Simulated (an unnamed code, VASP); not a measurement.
## LiGeBr3: VASP beside the unnamed code

```
CELL_PARAMETERS angstrom
7.55655 0.00000 0.00000
0.00000 7.55655 0.00000
0.00000 0.00000 5.37097
ATOMIC_POSITIONS crystal
Li 0.00000 0.50000 0.50000
Li 0.50000 0.00000 0.50000
Ge 0.50000 0.50000 0.00000
Ge 0.00000 0.00000 0.00000
Br 0.83562 0.33562 0.00000
Br 0.66438 0.83562 0.00000
Br 0.50000 0.50000 0.50000
Br 0.16438 0.66438 0.00000
Br 0.33562 0.16438 0.00000
Br 0.00000 0.00000 0.50000
```

Alike in both runs: functional PBE; k mesh 4 × 4 × 6; occupations gaussian, width 0.02 eV; no spin polarisation.

The unnamed code relaxed the structure, and its values are those at the end. VASP's run is a single point on that final structure, the one shown.

|  | VASP | unnamed code |
| --- | --- | --- |
| version | VASP 6.6.1 | unnamed code |
| potentials or method | VASP PAW PBE potentials, release 64 (Li_sv, Ge_d, Br) | scalar-relativistic, plane waves, PAW |
| plane-wave cutoff (eV) | 520 | 420 |
| valence electrons in the cell | 76 | 76 |

|  | VASP | unnamed code | unnamed code less VASP |
| --- | --- | --- | --- |
| gap on the k mesh at the Fermi level (eV) | 0.99 | 0.99 | +0.001 |
| least direct gap on the mesh (eV) | 0.99 | 0.99 | +0.001 |

With one functional, cell and mesh, what is left measures potentials, basis and numerics.

Noted on VASP's run: the cutoff is under 1.25 times that of the potentials, so the pressure is a little rough.

Cost of the runs:

- unnamed code: 54 s of wall time on 1 thread of an Intel Xeon 6975P-C (Granite Rapids), started by `dft run input.yaml --threads 1 --pin off --max-ram 2560MiB --backend cpu --events-out ev --progress --plain --runs-dir out`.

Each time is that of a single run on a shared host, so it is rough. The unnamed code's time covers its whole relaxation, of 4 steps. The unnamed code was a development build. These times show the scale of the cost.
